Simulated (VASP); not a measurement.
# Si62P (a cell with a defect) in VASP: single point with LDA

Aim: the single point of Si62P (a cell with a defect) with LDA.

All numbers are computed with VASP 6.6.1; they aren't measurements. Logs are shortened: lines on timing, memory, paths and dates and some standing lists are left out, and cuts for length are marked.

## 1. The cell of the first run

The cell holds a defect, 63 atoms: a = 10.860 Å, b = 10.860 Å, c = 10.860 Å, α = 90.00°, β = 90.00°, γ = 90.00°.

## 2. Single point, LDA, collinear spin, zero start

File INCAR:

```
PREC = Accurate
ENCUT = 520
EDIFF = 1E-6
ISMEAR = 0
SIGMA = 0.05
LREAL = Auto
LASPH = True
NELM = 150
ALGO = Normal
ISIF = 2
LWAVE = False
LCHARG = False
ISPIN = 2
MAGMOM = 0 0 0 0 0 0 0 0 0 0 0 0 0 0 0 0 0 0 0 0 0 0 0 0 0 0 0 0 0 0 0 0 0 0 0 0 0 0 0 0 0 0 0 0 0 0 0 0 0 0 0 0 0 0 0 0 0 0 0 0 0 0 0
LORBIT = 11
GGA = CA
NBANDS = 168
NELECT = 251.0
```

File KPOINTS:

```
Automatic mesh
0
Gamma
  1 1 1
```

File POSCAR:

```
Si62P
1.0
   10.8600000000      0.0000000000      0.0000000000
    0.0000000000     10.8600000000      0.0000000000
    0.0000000000      0.0000000000     10.8600000000
Si P
62 1
Direct
    0.4995277164     -0.0014433702     -0.0009702578
    0.6349033149      0.1215787293      0.1136611418
    0.8786800184      0.3797412523      0.1292587477
    0.7517058011     -0.0007747698      0.2481955801
    0.8745092081      0.1238879374      0.3752367403
   -0.0121406998      0.0104866483     -0.0016280847
    0.1225081031      0.1259610497      0.1227280847
    0.2506053407      0.2498627072      0.0002445672
    0.3786956722      0.3727959484      0.1230216390
    0.5064643646      0.4942806630     -0.0018449355
    0.6257772560      0.6236484346      0.1238549724
    0.7493101289      0.7499872928     -0.0001873849
    0.8756427256      0.8745993554      0.1234982505
    0.2479459484      0.0001433702      0.2497100368
    0.3780884899      0.1248766114      0.3706604052
    0.5089609576      0.2474811234      0.2413389503
    0.6262252302      0.3730742173      0.3727556169
    0.7506616022      0.5014706262      0.2511711786
    0.8761462247      0.6282730203      0.3785423573
    0.4994988950     -0.0010730203      0.4991334254
    0.6237249540      0.1251256906      0.6250399632
    0.7492822284      0.2494226519      0.4999821363
    0.8753821363      0.3726102210      0.6252441068
    0.7458820442      0.0131242173      0.7645463168
   -0.0012051565      0.4995100368     -0.0015460405
    0.1257755985      0.6237712707      0.1263149171
    0.2489979742      0.7510340700     -0.0004616022
    0.3738863720      0.8742772560      0.1277207182
   -0.0016081952      0.2488904236      0.2496443831
    0.1256546041      0.3765641805      0.3740773481
    0.2526713628      0.4980829650      0.2482585635
    0.3748034070      0.6241845304      0.3746759669
    0.5002383978      0.7483579190      0.2494614180
    0.6236800184      0.8742788214      0.3745270718
   -0.0013240331      0.0009893186      0.5027854512
    0.1225782689      0.1255384899      0.6280577348
    0.2512652855      0.2500315838      0.4990768877
    0.3747959484      0.3774160221      0.6246306630
    0.5008721915      0.4986504604      0.4979810313
    0.6242030387      0.6233624309      0.6244459484
    0.7512103131      0.7553860037      0.5056499079
    0.8729077348      0.8851534991      0.6352082873
    0.2491194291     -0.0000139042      0.7500800184
    0.3748780847      0.1240492634      0.8745959484
    0.5001117864      0.2492281768      0.7503732044
    0.6319218232      0.3674220074      0.8735930018
    0.7519938306      0.4976609576      0.7504983425
    0.8747712707      0.6254397790      0.8742049724
    0.0016894107      0.7501780847      0.2501997238
    0.1237565378      0.8756406998      0.3768620626
    0.0013960405      0.5000834254      0.5008260589
    0.1236095764      0.6269204420      0.6260772560
    0.2495197053      0.7496568140      0.4998087477
    0.3738747698      0.8743082873      0.6245875691
   -0.0082058011      0.2483802947      0.7577698895
    0.1233069061      0.3724602210      0.8758435543
    0.2482185083      0.4997796501      0.7498221915
    0.3760114180      0.6224260589      0.8748105893
    0.4992372007      0.7481575506      0.7482534070
    0.6229877532      0.8734162063      0.8748082873
   -0.0014038674      0.7532177716      0.7512517495
    0.1200527624      0.8806298343      0.8758623389
    0.8273516575      0.1555909761     -0.0880779006
```

Potentials or basis: VASP PAW LDA potentials, release 64 (Si, P).

Command:

```console
$ cat potpaw_LDA.64/Si/POTCAR potpaw_LDA.64/P/POTCAR > POTCAR
$ mpirun -np 1 vasp_gam > vasp.out
```

OUTCAR:

```text
PREC = Accurate
   ENCUT = 520
   EDIFF = 1E-6
   ISMEAR = 0
   LREAL = Auto
   LASPH = True
   NELM = 150
   ISIF = 2
   ISPIN = 2
   LORBIT = 11
   GGA = CA
   NELECT = 251.0

 ion  position               nearest neighbor table
   1  0.500  0.999  0.999-  60 2.34   2 2.34  44 2.35  28 2.37
   2  0.635  0.122  0.114-   1 2.34   4 2.35  16 2.38  63 3.05
   3  0.879  0.380  0.129-  25 2.33  29 2.33  18 2.33
   4  0.752  0.999  0.248-  13 2.34   2 2.35   5 2.35  34 2.38
   5  0.875  0.124  0.375-  29 2.35   4 2.35  35 2.35  22 2.35
   6  0.988  0.010  0.998-  13 2.35   7 2.35  62 2.41  63 2.53
   7  0.123  0.126  0.123-  29 2.34   8 2.35   6 2.35  14 2.37
   8  0.251  0.250  0.000-   9 2.34  56 2.35   7 2.35  44 2.36
   9  0.379  0.373  0.123-   8 2.34  16 2.35  10 2.35  31 2.36
[... 34 lines left out ...]
  44  0.375  0.124  0.875-  43 2.35   1 2.35  45 2.35   8 2.36
  45  0.500  0.249  0.750-  21 2.34  46 2.34  44 2.35  38 2.38
  46  0.632  0.367  0.874-  45 2.34  47 2.34  10 2.36
  47  0.752  0.498  0.750-  46 2.34  23 2.34  48 2.35  40 2.38
  48  0.875  0.625  0.874-  25 2.35  47 2.35  61 2.35  12 2.36
  49  0.002  0.750  0.250-  50 2.35  26 2.35  19 2.36  13 2.36
  50  0.124  0.876  0.377-  49 2.35  53 2.35  14 2.36  35 2.36
  51  0.001  0.500  0.501-  52 2.35  30 2.35  19 2.36  23 2.37
  52  0.124  0.627  0.626-  51 2.35  53 2.35  57 2.35  61 2.36
[... 9 lines left out ...]
  62  0.120  0.881  0.876-  61 2.34  43 2.35  27 2.40   6 2.41
  63  0.827  0.156  0.912-  24 2.40   6 2.53  55 2.65   2 3.05

  LATTYP: Found a simple cubic cell.
 ALAT       =    10.8600000000

  Lattice vectors:

 A1 = (  10.8600000000,   0.0000000000,   0.0000000000)
 A2 = (   0.0000000000,  10.8600000000,   0.0000000000)
 A3 = (   0.0000000000,   0.0000000000,  10.8600000000)

Analysis of symmetry for initial positions (statically):
=====================================================================
 Subroutine PRICEL returns:
 Original cell was already a primitive cell.

 Routine SETGRP: Setting up the symmetry group for a
 simple cubic supercell.

 Subroutine GETGRP returns: Found  1 space group operations
 (whereof  1 operations were pure point group operations)
 out of a pool of 48 trial point group operations.

The static configuration has the point symmetry C_1 .

Analysis of symmetry for dynamics (positions and initial velocities):
=====================================================================
 Subroutine PRICEL returns:
 Original cell was already a primitive cell.

 Routine SETGRP: Setting up the symmetry group for a
 simple cubic supercell.

 Subroutine GETGRP returns: Found  1 space group operations
 (whereof  1 operations were pure point group operations)
 out of a pool of 48 trial point group operations.

The dynamic configuration has the point symmetry C_1 .

Analysis of structural, dynamic, and magnetic symmetry:
=====================================================================
 Subroutine PRICEL returns:
 Original cell was already a primitive cell.

 Routine SETGRP: Setting up the symmetry group for a
 simple cubic supercell.

 Subroutine GETGRP returns: Found  1 space group operations
 (whereof  1 operations were pure point group operations)
 out of a pool of 48 trial point group operations.

The overall configuration has the point symmetry C_1 .

 Subroutine INISYM returns: Found  1 space group operations
 (whereof  1 operations are pure point group operations),
 and found     1 'primitive' translations

----------------------------------------------------------------------------------------

                                     Primitive cell

  volume of cell :    1280.8241

  direct lattice vectors                    reciprocal lattice vectors
    10.860000000  0.000000000  0.000000000     0.092081031  0.000000000  0.000000000
     0.000000000 10.860000000  0.000000000     0.000000000  0.092081031  0.000000000
     0.000000000  0.000000000 10.860000000     0.000000000  0.000000000  0.092081031

[... 177 lines left out ...]
   LSORBIT =      F    spin-orbit coupling
   LASPH  =      T    aspherical Exc in radial PAW
   ENCUT  =  520.0 eV  38.22 Ry    6.18 a.u.  20.19 20.19 20.19*2*pi/ulx,y,z
   NELM   =    150;   NELMIN=  2; NELMDL= -5     # of ELM steps
   EDIFF  = 0.1E-05   stopping-criterion for ELM
   LREAL  =      T    real-space projection
   EDIFFG = 0.1E-04   stopping-criterion for IOM
   NSW    =      0    number of steps for IOM
   IBRION =     -1    ionic relax: 0-MD 1-quasi-New 2-CG
   NFREE  =      0    steps in history (QN), initial steepest desc. (CG)
   ISIF   =      2    stress and relaxation
   ISYM   =      2    0-nonsym 1-usesym 2-fastsym
   POTIM  = 0.5000    time-step for ionic-motion
   TEBEG  =    0.0;   TEEND  =   0.0 temperature during run
   PSTRESS=    0.0 pullay stress
   NELECT =     251.0000    total number of electrons
   NUPDOWN=      -1.0000    fix difference up-down
   EMIN   =  10.00;   EMAX   =-10.00  energy-range for DOS
   EFERMI =   0.00;   METHOD = LEGACY
   ISMEAR =     0;   SIGMA  =   0.05  broadening in eV -4-tet -1-fermi 0-gaus
   EFERMI_NEDOS =   21; number of points for ismear=-14 and -15
   IALGO  =     38    algorithm
   IMIX   =      4    mixing-type and parameters
     AMIX     =   0.40;   BMIX     =  1.00
     AMIX_MAG =   1.60;   BMIX_MAG =  1.00
  volume/ion in A,a.u.               =      20.33       137.20
  Fermi-wavevector in a.u.,A,eV,Ry     =   0.950903  1.796946 12.302614  0.904217
  Thomas-Fermi vector in A             =   2.079323
   LORBIT       =     11    0 simple, 1 ext, 2 COOP (PROOUT), +10 PAW based schemes
   GGA     = CA    functional components
   LHFCALC =     F    Hartree Fock is set to
   AEXX    =    0.0000 exact exchange contribution
   IVDW    =     0    specifies the selected vdW correction
   LEPSILON=     F    determine dielectric tensor
   LRPA    =     F    only Hartree local field effects (RPA)
 spin polarized calculation
 Gauss-broadening in eV      SIGMA  =   0.05
  energy-cutoff  :      520.00
  volume of cell :     1280.82
 maximum number of plane-waves:     17229
 NGX is ok and might be reduce to    84

 number of electron     250.9999991 magnetization       0.0000467

 Free energy of the ion-electron system (eV)
  ---------------------------------------------------
  ext. energy  EPLUGINS =         0.00000000
  ---------------------------------------------------
  free energy    TOTEN  =      -377.31180954 eV

  energy without entropy =     -377.28360006  energy(sigma->0) =     -377.29770480

 E-fermi :   5.7821     XC(G=0):  -9.5215

 val. band max:        5.7820825078   @ k =   0.0000   0.0000   0.0000
 cond. band min:       5.7820845341   @ k =   0.0000   0.0000   0.0000
 fundamental gap:      0.0000020262
 Fermi energy:         5.7820835210

 spin component 1

 k-point     1 :       0.0000    0.0000    0.0000
  band No.  band energies     occupation
      1      -6.2840      1.00000
      2      -5.4992      1.00000
      3      -5.2032      1.00000
      4      -5.1950      1.00000
      5      -5.1674      1.00000
      6      -5.1662      1.00000
[... 129 lines left out ...]
    136       6.6986      0.00000
    137       6.7589      0.00000
 Fermi energy:         5.7820835210

 spin component 2

 k-point     1 :       0.0000    0.0000    0.0000
  band No.  band energies     occupation
      1      -6.2840      1.00000
      2      -5.4992      1.00000
      3      -5.2032      1.00000
      4      -5.1950      1.00000
      5      -5.1674      1.00000
      6      -5.1662      1.00000
[... 129 lines left out ...]
    136       6.6986      0.00000
    137       6.7589      0.00000
 [bands above 137 left out]

------------------------ aborting loop because EDIFF is reached ----------------------------------------

  FORCE on cell =-STRESS in cart. coord.  units (eV):
  Direction    XX          YY          ZZ          XY          YZ          ZX
  --------------------------------------------------------------------------------------
  -------------------------------------------------------------------------------------
  Total      -35.7894022    -34.0067481    -34.9047664      1.1484646      1.0025315      1.5470514
  in kB      -44.7688101    -42.5388957    -43.6622229      1.4366094      1.2540624      1.9352000
  external PRESSURE =     -43.6566429 kB  Pullay stress =       0.0000000 kB

 VOLUME and BASIS-vectors are now :
 -----------------------------------------------------------------------------
  energy-cutoff  :      520.00
  volume of cell :     1280.82
      direct lattice vectors                 reciprocal lattice vectors
    10.860000000  0.000000000  0.000000000     0.092081031  0.000000000  0.000000000
     0.000000000 10.860000000  0.000000000     0.000000000  0.092081031  0.000000000
     0.000000000  0.000000000 10.860000000     0.000000000  0.000000000  0.092081031

 POSITION                                       TOTAL-FORCE (eV/Angst)
 -----------------------------------------------------------------------------------
      5.42487     10.84432     10.84946         0.021835      0.048963     -0.009737
      6.89505      1.32035      1.23436        -0.186222      0.046785      0.219924
      9.54246      4.12399      1.40375         0.006524      0.080106      0.076507
      8.16352     10.85159      2.69540         0.011407      0.018525     -0.000912
      9.49717      1.34542      4.07507        -0.005899      0.003408      0.011537
     10.72815      0.11389     10.84232        -0.139572      0.090245     -0.060202
[... 55 lines left out ...]
      1.30377      9.56364      9.51187        -0.021455      0.012763     -0.028195
      8.98504      1.68972      9.90347         1.147313     -0.556132     -0.686697
 -----------------------------------------------------------------------------------
    total drift:                               -0.014475     -0.007026      0.006145

  FREE ENERGIE OF THE ION-ELECTRON SYSTEM (eV)
  ---------------------------------------------------
  free  energy   TOTEN  =      -377.3118095430 eV

  energy  without entropy=     -377.2836000639  energy(sigma->0) =     -377.29770480

 total charge

# of ion       s       p       d       tot
------------------------------------------
    1        0.750   0.947   0.000   1.697
    2        0.784   0.847   0.000   1.631
    3        0.783   0.869   0.000   1.652
    4        0.750   0.946   0.000   1.695
    5        0.745   0.958   0.000   1.704
    6        0.756   0.879   0.000   1.634
[... 55 lines left out ...]
   62        0.748   0.934   0.000   1.682
   63        1.127   1.264   0.000   2.391
--------------------------------------------------
tot         47.613  59.550   0.000 107.163

 magnetization (x)

# of ion       s       p       d       tot
------------------------------------------
    1       -0.000   0.000   0.000   0.000
    2        0.000   0.000   0.000   0.000
    3        0.000   0.000   0.000   0.000
    4       -0.000  -0.000   0.000  -0.000
    5       -0.000  -0.000   0.000  -0.000
    6       -0.000   0.000   0.000   0.000
[... 55 lines left out ...]
   62        0.000   0.000   0.000   0.000
   63        0.000   0.000   0.000   0.000
--------------------------------------------------
tot         -0.000   0.000   0.000   0.000
```

It took 17 min on 1 thread of AMD EPYC 7R13, shared host; peak memory 0.92 GiB.

Results:

| Quantity | Value |
| --- | --- |
| Free energy | -377.3118 eV |
| Largest force | 1.448 eV/Å |
| Net moment | 0.00 μB per cell |
| Valence electrons inside the program's atomic spheres | Si 1.70, 1.63, 1.65, 1.71, 1.69, 1.68, 1.64 (each value once); P 2.39 |

Forces in eV/Å, atoms in the order of the input:
```
Si   0.022  0.049 -0.010
Si  -0.186  0.047  0.220
Si   0.007  0.080  0.077
Si   0.011  0.019 -0.001
Si  -0.006  0.003  0.012
Si  -0.140  0.090 -0.060
Si  -0.019 -0.015 -0.018
Si  -0.010 -0.001 -0.001
Si  -0.016 -0.001  0.001
Si  -0.076  0.080  0.022
Si  -0.006  0.007  0.004
Si   0.002  0.000  0.008
Si   0.021 -0.009 -0.010
Si  -0.003  0.028 -0.015
Si  -0.054 -0.020  0.044
Si  -0.077  0.019  0.080
Si  -0.005  0.002  0.009
Si  -0.033  0.034  0.035
Si   0.010  0.001  0.008
Si   0.006  0.034  0.008
Si   0.027 -0.006  0.007
Si   0.004  0.010  0.005
Si   0.018 -0.010  0.005
Si   0.077 -0.097 -0.093
Si   0.008  0.013  0.002
Si  -0.005  0.012  0.019
Si  -0.025  0.042 -0.005
Si  -0.003  0.014  0.009
Si   0.000  0.002  0.010
Si  -0.008  0.014  0.010
Si   0.000  0.008  0.005
Si  -0.009  0.004  0.007
Si  -0.005  0.014  0.010
Si  -0.020  0.006  0.009
Si   0.008  0.001  0.002
Si  -0.054 -0.025  0.042
Si  -0.040  0.004  0.050
Si  -0.005  0.006  0.014
Si  -0.002  0.010  0.010
Si  -0.019  0.014  0.001
Si   0.003 -0.008 -0.015
Si   0.025 -0.061 -0.063
Si  -0.018 -0.001 -0.003
Si  -0.027  0.001  0.000
Si   0.011 -0.006  0.039
Si  -0.188  0.220  0.017
Si   0.006  0.012  0.005
Si  -0.007  0.008  0.005
Si  -0.029  0.003 -0.005
Si   0.004  0.001 -0.003
Si  -0.024 -0.009  0.008
Si   0.004 -0.003  0.001
Si   0.003 -0.002 -0.004
Si  -0.005 -0.002 -0.003
Si  -0.243 -0.099  0.201
Si  -0.024 -0.018 -0.019
Si  -0.005 -0.016  0.021
Si  -0.049  0.033 -0.015
Si   0.003  0.005  0.030
Si   0.032 -0.001 -0.013
Si   0.004  0.002  0.001
Si  -0.021  0.013 -0.028
P    1.147 -0.556 -0.687
```

Caveat: the k points lie up to 0.58 Å⁻¹ apart; the cell carries a net charge on a neutralising background, which shifts energy and pressure; the cell is charged against a uniform background, so pressure and absolute levels hang on convention; no moment was typed at the start, so none could form.
